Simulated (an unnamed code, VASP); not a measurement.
Two plane-wave programs on Si2PbO3

The input INCAR:

```
PREC = Accurate
ENCUT = 600
EDIFF = 1E-6
ISMEAR = 0
SIGMA = 0.1
LREAL = F
LASPH = T
NELM = 100
ALGO = Normal
ISIF = 3
LWAVE = F
LCHARG = F
GGA = PE
IBRION = 2
NSW = 100
EDIFFG = -0.01
```

Contents of KPOINTS:

```
regular mesh
0
Gamma
  12 12 4
```

File POSCAR:

```
Si2PbO3
1.0
    3.0737276497      0.0000000000      0.0000000000
   -1.5368638249      2.6619262290      0.0000000000
    0.0000000000      0.0000000000     12.5714633251
Si Pb O
2 1 3
Direct
    0.6666666667      0.3333333333      0.1067181163
    0.3333333333      0.6666666667      0.8932818837
    0.0000000000      0.0000000000      0.5000000000
    0.0000000000      0.0000000000      0.0000000000
    0.3333333333      0.6666666667      0.1632836098
    0.6666666667      0.3333333333      0.8367163902
```

Input for the unnamed code:

```yaml
crystal:
  lattice:
    - [3.0737276497, 0.0, 0.0]
    - [-1.5368638249, 2.661926229, 0.0]
    - [0.0, 0.0, 12.5714633251]
  atoms:
    - { symbol: Si, position: [0.6666666667, 0.3333333333, 0.1067181163] }
    - { symbol: Si, position: [0.3333333333, 0.6666666667, 0.8932818837] }
    - { symbol: Pb, position: [0.0, 0.0, 0.5] }
    - { symbol: O, position: [0.0, 0.0, 0.0] }
    - { symbol: O, position: [0.3333333333, 0.6666666667, 0.1632836098] }
    - { symbol: O, position: [0.6666666667, 0.3333333333, 0.8367163902] }
basis:
  ecutwfc: 420
kpoints:
  mp_grid: { grid: [12, 12, 4] }
hamiltonian:
  xc: pbe
scf:
  occupations: { method: gaussian, width: 0.1 }
output:
  forces: true
  stress: true
  eigenvalues: true
relax:
  adjacent_minimum: "off"
  f_tol: 0.01
  max_steps: 80
  cell: { stress_tol: 0.05 }
```

Alike in both runs: task relaxation of cell and atoms; functional PBE; k mesh 12 × 12 × 4; occupations gaussian, width 0.1 eV; no spin polarisation.

```csv
,VASP,unnamed code
version,VASP 6.6.1,unnamed code
potentials or method,"VASP PAW PBE potentials, release 64 (Si, Pb_d, O)","scalar-relativistic, plane waves, PAW"
plane-wave cutoff (eV),600,420
valence electrons in the cell,40,40
```

VASP gave:

```
gap on the k mesh at the Fermi level, each at its own relaxed structure (eV)  : none
relaxed volume (Å³/atom)                                                      : 17.23
relaxed length of the cell vector where the two differ most in proportion (Å) : 12.573
```

Question: What did the unnamed code give for the same quantities?

Answer: gap on the k mesh at the Fermi level, each at its own relaxed structure (eV): none; relaxed volume (Å³/atom): 18.24; relaxed length of the cell vector where the two differ most in proportion (Å): 13.313.

A gap of «none» marks a metal or a gap that the smearing closes. One of these differences is far larger than is usual between the two programs; its cause wasn't traced.

Neither program's run includes spin-orbit coupling.

Time and hardware:

|  | unnamed code | VASP |
| --- | --- | --- |
| wall time | 79 s | not given |
| run on | 1 thread | 1 core |
| processor | AMD EPYC 9R45 (Zen 5) | Intel Xeon 6975P-C (Granite Rapids) |
| launch command | `dft run input.yaml --threads 1 --pin off --max-ram 2048MiB --backend cpu --events-out ev --progress --plain --runs-dir out` | `mpirun -np 1 vasp_std > vasp.out` |

Each time is that of a single run on a shared host, so it is rough. The unnamed code's time covers its whole relaxation, of 15 steps. The unnamed code was a development build. These times show the scale of the cost.
